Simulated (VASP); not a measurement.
# K3Zn2: relaxation of cell and atoms with PBE

The system is K3Zn2.

```xyz
5
Lattice="5.6246 0.0000 0.0000 -2.8123 4.8710 0.0000 0.0000 0.0000 5.1015" Properties=species:S:1:pos:R:3 pbc="T T T"
K     2.8123    0.0000    2.5508
K    -1.4061    2.4355    2.5508
K     1.4061    2.4355    2.5508
Zn    0.0000    0.0000    3.5658
Zn    0.0000    0.0000    1.5357
```

The cell was generated, and may not be a known phase.

- Program: VASP 6.6.1
- Task: relaxation of cell and atoms
- Functional: PBE
- Potentials or basis: VASP PAW PBE potentials, release 64 (K_sv, Zn)
- Cutoff: 600 eV
- k mesh: 6 × 6 × 4
- Occupations: gaussian, width 0.1 eV
- Spin: no spin polarisation
- Dipole correction: no
- Further INCAR settings: ALGO = Fast; EDIFF = 1e-07; IBRION = 2; EDIFFG = -0.04; NSW = 90; ISIF = 3

```yaml
Relaxed_volume: 48.91 Å³/atom
Relaxed_cell: a = 7.739 Å, b = 7.739 Å, c = 4.715 Å, α = 90.00°, β = 90.00°, γ = 120.00°
Space_group_after_relaxing_to_0.1_Å: P6/mmm (No. 191)
Energy_gained_by_relaxing: 1122.2 meV/atom
Ionic_steps: 23
Pressure_after_relaxing: 0.0 GPa
Largest_force_after_relaxing: 0.019 eV/Å
Band_gap_on_the_k_mesh: zero (an odd number of electrons rules out a gap without spin polarisation)
```

Forces on the atoms (eV/Å):
```
K    0.000  0.000  0.000
K    0.000  0.000  0.000
K    0.000  0.000  0.000
Zn   0.000  0.000  0.019
Zn   0.000  0.000 -0.019
```

The path:
| step | energy change (eV) | largest force (eV/Å) | pressure (GPa) | volume (Å³) |
| --- | --- | --- | --- | --- |
| 1 | 0.0000 | 6.0938 | 16.37 | 139.77 |
| 2 | -4.3047 | 0.0207 | 2.11 | 205.46 |
| 3 | -4.4830 | 0.2242 | 1.44 | 218.63 |
| 4 | -4.6211 | 0.7256 | 0.67 | 246.57 |
| 5 | -4.6192 | 0.8481 | 0.58 | 252.54 |
| 6 | -4.7499 | 0.6589 | 0.32 | 261.36 |
| 7 | -4.9588 | 0.2676 | -0.27 | 288.24 |
| 8 | -4.9837 | 0.1278 | -0.59 | 298.15 |
| 9 | -5.2724 | 0.1364 | -1.09 | 285.98 |
| 10 | -4.0559 | 8.9779 | 3.17 | 246.45 |
| 11 | -5.3905 | 0.1966 | -1.00 | 280.83 |
| 12 | -5.4267 | 2.0169 | -0.03 | 264.07 |
| 13 | -5.4900 | 0.7188 | -0.70 | 273.33 |
| 14 | -5.4971 | 0.9493 | -0.58 | 271.13 |
| 15 | -5.5435 | 1.0737 | 0.00 | 257.91 |
| 16 | -5.5450 | 1.0662 | -0.09 | 259.70 |
| 17 | -5.5925 | 0.2030 | -0.07 | 255.50 |
| 18 | -5.5937 | 0.0319 | -0.08 | 256.05 |
| 19 | -5.6001 | 0.0166 | -0.13 | 255.19 |
| 20 | -5.6048 | 0.0167 | -0.24 | 252.80 |
| 21 | -5.6054 | 0.0092 | -0.21 | 253.42 |
| 22 | -5.6088 | 0.0124 | -0.13 | 249.98 |
| 23 | -5.6108 | 0.0191 | 0.00 | 244.55 |

Final structure:
```
K Zn
1.0
     7.73882    0.00000    0.00000
    -3.86941    6.70201    0.00000
     0.00000    0.00000    4.71502
K Zn
3 2
Direct
  0.50000 0.00000 0.50000
  0.00000 0.50000 0.50000
  0.50000 0.50000 0.50000
  0.00000 0.00000 0.74964
  0.00000 0.00000 0.25036
```

Levels at points of the mesh, in eV from the Fermi level:
| k point | band 23 | band 24 | band 25 | band 26 | band 27 | band 28 | band 29 | band 30 |
| --- | --- | --- | --- | --- | --- | --- | --- | --- |
| (0.00, 0.00, 0.00) | -5.45 | -1.25 | -0.43 | -0.43 | 0.42 | 1.10 | 1.10 | 2.13 |
| (0.50, 0.00, 0.00) | -5.35 | -1.81 | -0.79 | -0.29 | 0.52 | 0.88 | 1.99 | 2.56 |
| (0.00, 0.00, 0.50) | -4.15 | -3.87 | 0.23 | 0.74 | 0.92 | 0.92 | 1.17 | 1.34 |
| (0.50, 0.00, 0.50) | -4.04 | -3.86 | -0.11 | 0.06 | 0.90 | 0.90 | 0.91 | 1.46 |

It took 57 min on 1 thread of AMD EPYC 9R45 96-Core Processor (Zen 5) (shared host), peak memory 0.34 GiB.

Caveat: the volume moved by over 15 % at a fixed basis, so the end points are rough.
